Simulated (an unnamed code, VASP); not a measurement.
Cu3N in VASP and in the unnamed code

The input INCAR:

```
SYSTEM = Cu3N
PREC = Accurate
ENCUT = 600
EDIFF = 1E-6
ISMEAR = 0
SIGMA = 0.01
LREAL = .False.
LASPH = .True.
NELM = 120
ALGO = Normal
ISIF = 2
LWAVE = .False.
LCHARG = .False.
GGA = PE
NBANDS = 27
GGA_COMPAT = .False.
```

KPOINTS

```
regular mesh
0
Gamma
  10 10 10
  0 0 0
```

File POSCAR:

```
Cu3N
1.0
    3.8631714670      0.0000000000      0.0000000000
    0.0000000000      3.8631714670      0.0000000000
    0.0000000000      0.0000000000      3.8631714670
Cu N
3 1
Direct
    0.5000000000      0.0000000000      0.0000000000
    0.0000000000      0.5000000000      0.0000000000
    0.0000000000      0.0000000000      0.5000000000
    0.0000000000      0.0000000000      0.0000000000
```

Input for the unnamed code:

```yaml
crystal:
  lattice:
    - [3.863171467, 0.0, 0.0]
    - [0.0, 3.863171467, 0.0]
    - [0.0, 0.0, 3.863171467]
  atoms:
    - { symbol: Cu, position: [0.5, 0.0, 0.0] }
    - { symbol: Cu, position: [0.0, 0.5, 0.0] }
    - { symbol: Cu, position: [0.0, 0.0, 0.5] }
    - { symbol: "N", position: [0.0, 0.0, 0.0] }
basis:
  ecutwfc: 420
kpoints:
  mp_grid: { grid: [10, 10, 10] }
  band_path: { path: [VBM, CBM], npoints: 2 }
hamiltonian:
  xc: pbe
scf:
  occupations: { method: gaussian, width: 0.01 }
output:
  forces: true
  stress: true
  eigenvalues: true
checkpoint:
  read: start.run
  write: ck
  compress: false
  write_wavefunctions: false
  write_every: 100000
```

Alike in both runs: task single point; functional PBE; k mesh 10 × 10 × 10; occupations gaussian, width 0.01 eV; no spin polarisation.

|  | VASP | unnamed code |
| --- | --- | --- |
| version | VASP 6.6.1 | unnamed code |
| potentials or method | VASP PAW PBE potentials, release 64 (Cu, N) | scalar-relativistic, plane waves, PAW |
| plane-wave cutoff (eV) | 600 | 420 |
| valence electrons in the cell | 38 | 62 |

|  | VASP | unnamed code | unnamed code less VASP |
| --- | --- | --- | --- |
| gap on the k mesh at the Fermi level (eV) | 0.34 | 0.31 | -0.024 |
| least direct gap on the mesh (eV) | 0.87 | 0.84 | -0.028 |
| pressure (GPa) | -2.3 | -3.0 | -0.77 |

With one functional, cell and mesh, what is left measures potentials, basis and numerics. VASP's potentials hold 38 valence electrons a cell and the unnamed code's 62, so a difference there can come from the potentials and not from the codes.

Cost of the runs:

|  | VASP | unnamed code |
| --- | --- | --- |
| wall time | not given | 10 s |
| run on | 1 core | 1 thread |
| processor | Intel Xeon Platinum 8488C (Sapphire Rapids) | Arm Neoverse V2 |
| launch command | `mpirun -np 1 vasp_std > vasp.out` | `dft run input.yaml --threads 1 --pin off --max-ram 2560MiB --backend cpu --events-out ev --progress --plain --runs-dir out` |

Each run was timed once on a host shared with other jobs, which can slow it. A time includes anything else that the run computed. The unnamed code was a development build. These times show the scale of the cost.
